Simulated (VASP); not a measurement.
# VPtO2 (R-3m) in VASP: single point with r2SCAN

Aim: the single point of VPtO2 with r2SCAN.

All numbers are computed with VASP 6.6.1; they aren't measurements. Logs are shortened: lines on timing, memory, paths and dates and some standing lists are left out, and cuts for length are marked.

## Step 1: The cell of the first run

Symmetry: R-3m, No. 166, trigonal system. The conventional cell has a = 2.781 Å, b = 2.781 Å, c = 19.131 Å, α = 90.00°, β = 90.00°, γ = 120.00°. Within 2.8 Å of Pt (site symmetry -3m) lie 2 O at 2.04 Å and 6 Pt at 2.78 Å. O (site symmetry 3m) has 3 V at 1.97 Å and 1 Pt at 2.04 Å within 2.6 Å. V (site symmetry -3m) has 6 O at 1.97 Å within 2.6 Å.

## Step 2: Single point, r2SCAN

File POSCAR:

```
VPtO2
1.0
    2.7810354817      0.0000002695      0.0000000763
   -1.3905179743      2.4084472412      0.0000006955
   -1.3905179937      0.8028137147      6.3770088685
Pt O V
1 2 1
Direct
    0.0000000000      0.0000000000      0.0000000000
    0.1065678172      0.8934321828      0.3197034516
    0.8934321828      0.1065678172      0.6802965484
    0.5000000000      0.5000000000      0.5000000000
```

File INCAR.step1:

```
SYSTEM = VPtO2
ALGO = Normal
EDIFF = 1E-5
ENCUT = 770
GGA = PE
GGA_COMPAT = .False.
ISMEAR = 1
LASPH = .True.
LCHARG = .False.
LREAL = .False.
LWAVE = .True.
NBANDS = 30
NELM = 120
PREC = Accurate
SIGMA = 0.0137
```

File INCAR.step2:

```
SYSTEM = VPtO2
ALGO = Normal
EDIFF = 1E-6
ENCUT = 770
GGA_COMPAT = .False.
ISIF = 2
ISMEAR = 1
ISTART = 1
LASPH = .True.
LCHARG = .False.
LMIXTAU = .True.
LREAL = .False.
LWAVE = .False.
METAGGA = R2SCAN
NBANDS = 30
NELM = 120
PREC = Accurate
SIGMA = 0.0137
```

File KPOINTS:

```
k-points
0
Gamma
  8 8 8
  0 0 0
```

Potentials or basis: VASP PAW PBE potentials, release 64 (Pt_sv_GW, O, V_sv).

Launch:

```console
> cat potpaw_PBE.64/Pt_sv_GW/POTCAR potpaw_PBE.64/O/POTCAR potpaw_PBE.64/V_sv/POTCAR > POTCAR
> cp INCAR.step1 INCAR
> mpirun -np 1 vasp_std > vasp.out
> cp INCAR.step2 INCAR
> mpirun -np 1 vasp_std > vasp.out
```

OUTCAR:

```text
SYSTEM = VPtO2
   EDIFF = 1E-6
   ENCUT = 770
   ISIF = 2
   ISMEAR = 1
   ISTART = 1
   LASPH = .True.
   LREAL = .False.
   METAGGA = R2SCAN
   NELM = 120
   PREC = Accurate

 ion  position               nearest neighbor table
   1  0.000  0.000  0.000-   2 2.04   3 2.04
   2  0.107  0.893  0.320-   4 1.97   4 1.97   4 1.97   1 2.04
   3  0.893  0.107  0.680-   4 1.97   4 1.97   4 1.97   1 2.04
   4  0.500  0.500  0.500-   3 1.97   2 1.97   2 1.97   3 1.97   2 1.97   3 1.97

  LATTYP: Found a trigonal (rhomboedric) cell.
 ALAT       =     6.5760392532
 COS(alpha) =     0.9105759634

  Lattice vectors:

 A1 = (  -0.0000000194,  -1.6056335265,   6.3770081730)
 A2 = (   1.3905174880,   0.8028139842,   6.3770089448)
 A3 = (  -1.3905179937,   0.8028137147,   6.3770088685)

Analysis of symmetry for initial positions (statically):
=====================================================================
 Subroutine PRICEL returns:
 Original cell was already a primitive cell.

 Routine SETGRP: Setting up the symmetry group for a
 trigonal (rhombohedral) supercell.

 Subroutine GETGRP returns: Found 12 space group operations
 (whereof 12 operations were pure point group operations)
 out of a pool of 12 trial point group operations.

The static configuration has the point symmetry D_3d.

Analysis of symmetry for dynamics (positions and initial velocities):
=====================================================================
 Subroutine PRICEL returns:
 Original cell was already a primitive cell.

 Routine SETGRP: Setting up the symmetry group for a
 trigonal (rhombohedral) supercell.

 Subroutine GETGRP returns: Found 12 space group operations
 (whereof 12 operations were pure point group operations)
 out of a pool of 12 trial point group operations.

The dynamic configuration has the point symmetry D_3d.

 Subroutine INISYM returns: Found 12 space group operations
 (whereof 12 operations are pure point group operations),
 and found     1 'primitive' translations

----------------------------------------------------------------------------------------

                                     Primitive cell

  volume of cell :      42.7131

  direct lattice vectors                    reciprocal lattice vectors
     2.781035482  0.000000270  0.000000076     0.359578275  0.207602645  0.052271185
    -1.390517974  2.408447241  0.000000695    -0.000000039  0.415205268 -0.052270985
    -1.390517994  0.802813715  6.377008868    -0.000000004 -0.000000048  0.156813336

  length of vectors
     2.781035482  2.781035482  6.576039253     0.418482581  0.418482581  0.156813336

  position of ions in fractional coordinates (direct lattice)
     0.000000000  0.000000000  0.000000000
     0.106567817  0.893432183  0.319703452
     0.893432183  0.106567817  0.680296548
     0.500000000  0.500000000  0.500000000

  ion indices of the primitive-cell ions
   primitive index   ion index
                 1           1
                 2           2
                 3           3
                 4           4

----------------------------------------------------------------------------------------

 KPOINTS: k-points

Automatic generation of k-mesh.
 Grid dimensions read from file:
 generate k-points for:    8    8    8

 Generating k-lattice:

  Cartesian coordinates                     Fractional coordinates (reciprocal lattice)
     0.044947284  0.025950331  0.006533898     0.125000000 -0.000000000  0.000000000
    -0.000000005  0.051900659 -0.006533873    -0.000000000  0.125000000  0.000000000
    -0.000000001 -0.000000006  0.019601667     0.000000000  0.000000000  0.125000000

  Length of vectors
     0.052310323  0.052310323  0.019601667

  Shift w.r.t. Gamma in fractional coordinates (k-lattice)
     0.000000000  0.000000000  0.000000000

 Subroutine IBZKPT returns following result:
 ===========================================

 Found     65 irreducible k-points:

 Following reciprocal coordinates:
            Coordinates               Weight
  0.000000  0.000000  0.000000      1.000000
  0.125000  0.000000  0.000000      6.000000
  0.250000  0.000000  0.000000      6.000000
  0.375000  0.000000 -0.000000      6.000000
  0.500000  0.000000  0.000000      3.000000
  0.125000  0.125000  0.000000      6.000000
[... 16 lines left out ...]
  0.125000  0.000000  0.125000      6.000000
  0.250000  0.000000  0.125000      6.000000
 [... further k-points ...]
   k-points           NKPTS =     65   k-points in BZ     NKDIM =     65   number of bands    NBANDS=     30
   number of dos      NEDOS =    301   number of ions     NIONS =      4
   total plane-waves  NPLWV =  47040
   dimension x,y,z NGX =    28 NGY =   28 NGZ =   60
   dimension x,y,z NGXF=    56 NGYF=   56 NGZF=  120
   ions per type =               1   2   1
   NGX,Y,Z   is equivalent  to a cutoff of  16.74, 16.74, 15.17 a.u.
   NGXF,Y,Z  is equivalent  to a cutoff of  33.48, 33.48, 30.34 a.u.
 SYSTEM =  VPtO2
   PREC   = accura    normal or accurate (medium, high low for compatibility)
   ISTART =      1    job   : 0-new  1-cont  2-samecut
   ICHARG =      0    charge: 1-file 2-atom 10-const
   ISPIN  =      1    spin polarized calculation?
   LNONCOLLINEAR =      F non collinear calculations
   LSORBIT =      F    spin-orbit coupling
   LASPH  =      T    aspherical Exc in radial PAW
   ENCUT  =  770.0 eV  56.59 Ry    7.52 a.u.   6.29  6.29 14.88*2*pi/ulx,y,z
   NELM   =    120;   NELMIN=  2; NELMDL=  0     # of ELM steps
   EDIFF  = 0.1E-05   stopping-criterion for ELM
   LREAL  =      F    real-space projection
   EDIFFG = 0.1E-04   stopping-criterion for IOM
   NSW    =      0    number of steps for IOM
   IBRION =     -1    ionic relax: 0-MD 1-quasi-New 2-CG
   NFREE  =      0    steps in history (QN), initial steepest desc. (CG)
   ISIF   =      2    stress and relaxation
   ISYM   =      2    0-nonsym 1-usesym 2-fastsym
   POTIM  = 0.5000    time-step for ionic-motion
   TEBEG  =    0.0;   TEEND  =   0.0 temperature during run
   PSTRESS=    0.0 pullay stress
   NELECT =      43.0000    total number of electrons
   NUPDOWN=      -1.0000    fix difference up-down
   EMIN   =  10.00;   EMAX   =-10.00  energy-range for DOS
   EFERMI =   0.00;   METHOD = LEGACY
   ISMEAR =     1;   SIGMA  =   0.01  broadening in eV -4-tet -1-fermi 0-gaus
   EFERMI_NEDOS =   21; number of points for ismear=-14 and -15
   IALGO  =     38    algorithm
   IMIX   =      4    mixing-type and parameters
     AMIX     =   0.40;   BMIX     =  1.00
     AMIX_MAG =   1.60;   BMIX_MAG =  1.00
  volume/ion in A,a.u.               =      10.68        72.06
  Fermi-wavevector in a.u.,A,eV,Ry     =   1.640756  3.100580 36.627989  2.692081
  Thomas-Fermi vector in A             =   2.731341
   LORBIT       =      0    0 simple, 1 ext, 2 COOP (PROOUT), +10 PAW based schemes
   METAGGA = R2SCAN    functional components
   LHFCALC =     F    Hartree Fock is set to
   AEXX    =    0.0000 exact exchange contribution
   IVDW    =     0    specifies the selected vdW correction
   LEPSILON=     F    determine dielectric tensor
   LRPA    =     F    only Hartree local field effects (RPA)
 non-spin polarized calculation
 Methfessel and Paxton  Order N= 1 SIGMA  =   0.01
  energy-cutoff  :      770.00
  volume of cell :       42.71
 maximum number of plane-waves:      2092
 NGX is ok and might be reduce to    28
   NGX = 13   NGY = 13   NGZ = 29

 number of electron      42.9999999 magnetization

 Free energy of the ion-electron system (eV)
  ---------------------------------------------------
  ext. energy  EPLUGINS =         0.00000000
  ---------------------------------------------------
  free energy    TOTEN  =       -84.23989534 eV

  energy without entropy =      -84.23994760  energy(sigma->0) =      -84.23991276

 E-fermi :   8.8296     XC(G=0): -13.7859

 val. band max:        8.8204609752   @ k =   0.1250   0.0000   0.0000
 cond. band min:       8.8371825966   @ k =  -0.3750   0.1250   0.0000
 fundamental gap:      0.0167216214
 Fermi energy:         8.8295986847

 k-point     1 :       0.0000    0.0000    0.0000
  band No.  band energies     occupation
      1     -91.8683      2.00000
      2     -59.1829      2.00000
      3     -45.7524      2.00000
      4     -45.1196      2.00000
      5     -45.1196      2.00000
      6     -31.8533      2.00000
[... 22 lines left out ...]
     29      17.4637      0.00000
     30      20.2660      0.00000

 k-point     2 :       0.1250    0.0000    0.0000
  band No.  band energies     occupation
      1     -91.8648      2.00000
      2     -59.1703      2.00000
      3     -45.7458      2.00000
      4     -45.1746      2.00000
      5     -45.1331      2.00000
      6     -31.8326      2.00000
[... 22 lines left out ...]
     29      17.9161      0.00000
     30      21.1451      0.00000

 k-point     3 :       0.2500    0.0000    0.0000
  band No.  band energies     occupation
      1     -91.8565      2.00000
      2     -59.1396      2.00000
      3     -45.7298      2.00000
      4     -45.3060      2.00000
      5     -45.1657      2.00000
      6     -32.0264      2.00000
[... 22 lines left out ...]
     29      18.8506      0.00000
     30      22.7487      0.00000

 k-point     4 :       0.3750    0.0000   -0.0000
  band No.  band energies     occupation
      1     -91.8481      2.00000
      2     -59.1087      2.00000
      3     -45.7138      2.00000
      4     -45.4356      2.00000
      5     -45.1981      2.00000
      6     -32.2342      2.00000
[... 616 lines left out ...]
     29      17.5009      0.00000
     30      20.2299      0.00000

 k-point    23 :       0.1250    0.0000    0.1250
  band No.  band energies     occupation
      1     -91.8648      2.00000
      2     -59.1703      2.00000
      3     -45.7457      2.00000
      4     -45.1746      2.00000
      5     -45.1331      2.00000
      6     -31.8327      2.00000
[... 22 lines left out ...]
     29      18.1123      0.00000
     30      20.9624      0.00000

 k-point    24 :       0.2500    0.0000    0.1250
  band No.  band energies     occupation
      1     -91.8565      2.00000
      2     -59.1396      2.00000
      3     -45.7298      2.00000
      4     -45.3060      2.00000
      5     -45.1657      2.00000
      6     -32.0264      2.00000
[... 22 lines left out ...]
     29      19.4099      0.00000
     30      22.2842      0.00000

 [... further k-points ...]

------------------------ aborting loop because EDIFF is reached ----------------------------------------

  FORCE on cell =-STRESS in cart. coord.  units (eV):
  Direction    XX          YY          ZZ          XY          YZ          ZX
  --------------------------------------------------------------------------------------
  -------------------------------------------------------------------------------------
  Total        0.2159884      0.2159884      0.1881615     -0.0000000      0.0000000      0.0000000
  in kB        8.1017782      8.1017782      7.0579835     -0.0000000      0.0000003      0.0000000
  external PRESSURE =       7.7538466 kB  Pullay stress =       0.0000000 kB

 VOLUME and BASIS-vectors are now :
 -----------------------------------------------------------------------------
  energy-cutoff  :      770.00
  volume of cell :       42.71
      direct lattice vectors                 reciprocal lattice vectors
     2.781035482  0.000000270  0.000000076     0.359578275  0.207602645  0.052271185
    -1.390517974  2.408447241  0.000000695    -0.000000039  0.415205268 -0.052270985
    -1.390517994  0.802813715  6.377008868    -0.000000004 -0.000000048  0.156813336

 POSITION                                       TOTAL-FORCE (eV/Angst)
 -----------------------------------------------------------------------------------
      0.00000      0.00000      0.00000         0.000000      0.000000      0.000000
     -1.39052      2.40845      2.03875         0.000000      0.000000     -0.088279
      1.39052      0.80281      4.33826        -0.000000     -0.000000      0.088279
     -0.00000      1.60563      3.18850         0.000000     -0.000000      0.000000
 -----------------------------------------------------------------------------------
    total drift:                               -0.000000      0.000000      0.000000

  FREE ENERGIE OF THE ION-ELECTRON SYSTEM (eV)
  ---------------------------------------------------
  free  energy   TOTEN  =       -84.2398953415 eV

  energy  without entropy=      -84.2399476003  energy(sigma->0) =      -84.23991276
```

It took 11 min on 1 thread of Intel Xeon Platinum 8375C at 2.90GHz (Ice Lake), shared host; peak memory 0.33 GiB.

What came out:

- Free energy: -84.2399 eV
- Pressure: 0.8 GPa
- Largest force: 0.088 eV/Å
- Band gap on the k mesh: zero (an odd number of electrons rules out a gap without spin polarisation)

Forces on the atoms (eV/Å):
```
Pt   0.000  0.000  0.000
O    0.000  0.000 -0.088
O    0.000  0.000  0.088
V    0.000  0.000  0.000
```

Levels at points of the mesh, in eV from the Fermi level:
```tsv
k point	band 20	band 21	band 22	band 23	band 24	band 25
(0.00, 0.00, 0.00)	-1.45	-1.45	-0.94	-0.04	-0.04	3.20
(0.50, 0.00, 0.00)	-1.22	0.36	1.30	1.42	1.59	2.76
(0.50, 0.50, 0.00)	-1.38	0.36	1.23	1.30	1.74	2.76
(0.00, 0.00, 0.50)	-0.82	-0.82	-0.11	-0.11	0.29	3.01
```

Caveat: the PAW data sets were made with another functional, which shifts forces and pressure a little; spin-orbit coupling is left out, which moves the levels of the heavy elements; an odd number of electrons without spin polarisation forces a metal; a magnetic or distorted state may lie lower; the run has no spin polarisation; semilocal functionals often make such compounds metallic where correlation or magnetic order opens a gap, which also shifts bond lengths. With open d or f shells a metallic result of r2SCAN can be an artefact of self-interaction; +U or a hybrid may open a gap.
